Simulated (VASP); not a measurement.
# MgS (Fm-3m) in VASP: elastic constants with LDA

Aim: the elastic constants of MgS with LDA.

Everything below comes from runs of VASP 6.6.1. Logs are shortened: lines on timing, memory, paths and dates and some standing lists are left out, and cuts for length are marked.

## 1. The cell of the first run

Symmetry: Fm-3m, No. 225, cubic system. Conventional cell: a = 5.128 Å, b = 5.128 Å, c = 5.128 Å, α = 90.00°, β = 90.00°, γ = 90.00°. Within 3.4 Å of Mg (site symmetry m-3m) lie 6 S at 2.56 Å. S (site symmetry m-3m) has 6 Mg at 2.56 Å within 3.4 Å.

## 2. Elastic constants, LDA

Contents of INCAR:

```
SYSTEM = MgS
  ALGO = Normal
  EDIFF = 1E-8
  ENCUT = 600
  GGA = CA
  IBRION = 6
  ISIF = 3
  ISMEAR = 0
  LASPH = .TRUE.
  LCHARG = .FALSE.
  LREAL = .FALSE.
  LWAVE = .FALSE.
  NBANDS = 11
  NELM = 80
  NFREE = 2
  NSW = 1
  POTIM = 0.015
  PREC = Accurate
  SIGMA = 0.01
```

Contents of KPOINTS:

```
k-points
0
G
  8 8 8
  0 0 0
```

Contents of POSCAR:

```
MgS
1.0
    2.5641824302      2.5641824302      0.0000000000
   -2.5641824302      2.5641824302      0.0000000000
    0.0000000000      2.5641824302      2.5641824302
Mg S
1 1
Direct
    0.0000000000      0.0000000000      0.0000000000
    0.5000000000      0.5000000000      0.0000000000
```

Potentials or basis: VASP PAW LDA potentials, release 64 (Mg, S).

Run with:

```console
cat potpaw_LDA.64/Mg/POTCAR potpaw_LDA.64/S/POTCAR > POTCAR
mpirun -np 1 vasp_std > vasp.out
```

OUTCAR:

```text
SYSTEM = MgS
   EDIFF = 1E-8
   ENCUT = 600
   GGA = CA
   IBRION = 6
   ISIF = 3
   ISMEAR = 0
   LASPH = .TRUE.
   LREAL = .FALSE.
   NELM = 80
   NFREE = 2
   NSW = 1
   POTIM = 0.015
   PREC = Accurate

 ion  position               nearest neighbor table
   1  0.000  0.000  0.000-   2 2.56   2 2.56   2 2.56   2 2.56   2 2.56   2 2.56
   2  0.500  0.500  0.000-   1 2.56   1 2.56   1 2.56   1 2.56   1 2.56   1 2.56

  LATTYP: Found a face centered cubic cell.
 ALAT       =     5.1283648604

  Lattice vectors:

 A1 = (   0.0000000000,   2.5641824302,   2.5641824302)
 A2 = (   2.5641824302,   0.0000000000,   2.5641824302)
 A3 = (   2.5641824302,   2.5641824302,   0.0000000000)

Analysis of symmetry for initial positions (statically):
=====================================================================
 Subroutine PRICEL returns:
 Original cell was already a primitive cell.

 Routine SETGRP: Setting up the symmetry group for a
 face centered cubic supercell.

 Subroutine GETGRP returns: Found 48 space group operations
 (whereof 48 operations were pure point group operations)
 out of a pool of 48 trial point group operations.

The static configuration has the point symmetry O_h .

Analysis of symmetry for dynamics (positions and initial velocities):
=====================================================================
 Subroutine PRICEL returns:
 Original cell was already a primitive cell.

 Routine SETGRP: Setting up the symmetry group for a
 face centered cubic supercell.

 Subroutine GETGRP returns: Found 48 space group operations
 (whereof 48 operations were pure point group operations)
 out of a pool of 48 trial point group operations.

The dynamic configuration has the point symmetry O_h .

 Subroutine INISYM returns: Found 48 space group operations
[... 351 lines left out ...]
      4       3.9814      2.00000
      5       7.8244      0.00000
      6      11.7873      0.00000
      7      11.7873      0.00000
      8      11.7877      0.00000
      9      14.2916      0.00000
     10      14.2923      0.00000
     11      16.4360      0.00000
[... 309 lines left out ...]
 k-point    24 :       0.5000    0.2500    0.1250
  band No.  band energies     occupation
      1      -7.2476      2.00000
      2      -0.6133      2.00000
      3       1.6750      2.00000
      4       2.7302      2.00000
      5       9.4748      0.00000
      6      10.0249      0.00000
      7      12.3817      0.00000
      8      13.4787      0.00000
      9      16.2761      0.00000
     10      17.3964      0.00000
     11      19.6023      0.00000

 [... further k-points ...]
[... 5 lines left out ...]
  --------------------------------------------------------------------------------------
  -------------------------------------------------------------------------------------
  Total       -0.1033585     -0.1101161     -0.1101161     -0.0000000      0.0000000      0.0000000
  in kB       -4.9111125     -5.2322032     -5.2322032     -0.0000000      0.0000000      0.0000000
  external PRESSURE =      -5.1251729 kB  Pullay stress =       0.0000000 kB
[... 17 lines left out ...]
  FREE ENERGIE OF THE ION-ELECTRON SYSTEM (eV)
  ---------------------------------------------------
  free  energy   TOTEN  =        -9.5921281496 eV

  energy  without entropy=       -9.5921281496  energy(sigma->0) =       -9.59212815

 INTERNAL STRAIN TENSORS FROM STRAINED CELLS
 ============================================

 INTERNAL STRAIN TENSOR FOR ION    1 for displacements in x,y,z  (eV/Angst):
          X           Y           Z          XY          YZ          ZX
  --------------------------------------------------------------------------------
  x     0.00000    -0.00000     0.00000     0.00000     0.00000     0.00000
  y    -0.00000     0.00000     0.00000     0.00000     0.00000     0.00000
  z     0.00000     0.00000     0.00000     0.00000     0.00000     0.00000

 INTERNAL STRAIN TENSORS FROM DISPLACED ATOMS
 ============================================

 INTERNAL STRAIN TENSOR FOR ION    1 for displacements in x,y,z  (eV/Angst):
          X           Y           Z          XY          YZ          ZX
  --------------------------------------------------------------------------------
  x     0.00000     0.00000     0.00000     0.00000     0.00000     0.00000
  y     0.00000     0.00000     0.00000     0.00000     0.00000     0.00000
  z     0.00000     0.00000     0.00000     0.00000     0.00000     0.00000

 INTERNAL STRAIN TENSOR FOR ION    2 for displacements in x,y,z  (eV/Angst):
          X           Y           Z          XY          YZ          ZX
  --------------------------------------------------------------------------------
  x     0.00000     0.00000     0.00000     0.00000     0.00000     0.00000
  y     0.00000     0.00000     0.00000     0.00000     0.00000     0.00000
  z     0.00000     0.00000     0.00000     0.00000     0.00000     0.00000

 Eigenvectors and eigenvalues of the dynamical matrix
 ----------------------------------------------------

   1 f  =    7.576384 THz    47.603822 2PiTHz  252.720953 cm-1    31.333391 meV
             X         Y         Z           dx          dy          dz
      0.000000  0.000000  0.000000    -0.000000   -0.754087   -0.000000
      0.000000  2.564182  0.000000     0.000000    0.656775    0.000000
[... 21 lines left out ...]
   6 f/i=    0.001465 THz     0.009207 2PiTHz    0.048877 cm-1     0.006060 meV
             X         Y         Z           dx          dy          dz
      0.000000  0.000000  0.000000     0.000000    0.000000   -0.656775
      0.000000  2.564182  0.000000     0.000000    0.000000   -0.754087

--------------------------------------------------------------------------------------------------------

 ELASTIC MODULI CONTR FROM IONIC RELAXATION (kBar)
 Direction    XX          YY          ZZ          XY          YZ          ZX
 --------------------------------------------------------------------------------
 XX           0.0000      0.0000      0.0000      0.0000      0.0000      0.0000
 YY           0.0000      0.0000      0.0000      0.0000      0.0000      0.0000
 ZZ           0.0000      0.0000      0.0000      0.0000      0.0000      0.0000
 XY           0.0000      0.0000      0.0000      0.0000      0.0000      0.0000
 YZ           0.0000      0.0000      0.0000      0.0000      0.0000      0.0000
 ZX           0.0000      0.0000      0.0000      0.0000      0.0000      0.0000
 --------------------------------------------------------------------------------

 TOTAL ELASTIC MODULI (kBar)
 Direction    XX          YY          ZZ          XY          YZ          ZX
 --------------------------------------------------------------------------------
 XX        1650.0379    430.7693    430.7693      0.0000      0.0000     -0.0000
 YY         430.7693   1650.0379    430.7693      0.0000      0.0000     -0.0000
 ZZ         430.7693    430.7693   1650.0379     -0.0000      0.0000     -0.0000
 XY           0.0000      0.0000     -0.0000    570.4646     -0.0000      0.0000
 YZ           0.0000      0.0000      0.0000     -0.0000    570.4646      0.0000
 ZX          -0.0000     -0.0000     -0.0000      0.0000      0.0000    570.4646
 --------------------------------------------------------------------------------
```

Wall time 4.4 min (1 thread of Intel Xeon Platinum 8488C (Sapphire Rapids), shared host); peak memory 0.26 GiB.

What came out:

```yaml
Elastic_constants_C11_C12_C44: 164, 43, 57 GPa
Voigt_bulk_modulus: 83 GPa
Highest_phonon_frequency_at_Γ_LO-TO_splitting_left_out: 253 cm⁻¹
```

Phonon frequencies in cm⁻¹ (negative: imaginary):
| q point | frequencies |
| --- | --- |
| (0.000, 0.000, 0.000) | 0 0 0 253 253 253 |

Elastic tensor in Voigt notation (GPa, in the Cartesian axes of the cell as first typed):
```
164  43  43   0   0   0
 43 164  43   0   0   0
 43  43 164   0   0   0
  0   0   0  57   0   0
  0   0   0   0  57   0
  0   0   0   0   0  57
```

Clamped-ion elastic tensor (GPa):
```
164  43  43   0   0   0
 43 164  43   0   0   0
 43  43 164   0   0   0
  0   0   0  57   0   0
  0   0   0   0  57   0
  0   0   0   0   0  57
```

Pressure term: the cell is under a tension of 0.52 GPa (a pressure of −0.52 GPa), the mean of the first three numbers on the first "in kB" line of OUTCAR. That line isn't among those quoted here. By convention, VASP's IBRION = 6 tables give the curvature of the energy in logarithmic strain, while the moduli and stability follow from the slopes of stress against strain. In a stressed cell the two differ by the pressure in the nine constants of the upper-left block (C11, C12, …, C33). So 0.52 GPa was taken from those nine, and the others, such as C44, are unchanged. That makes C11 164 GPa in place of 165, and the Voigt bulk modulus 83 GPa in place of 84. The table in the OUTCAR excerpt is as VASP printed it.
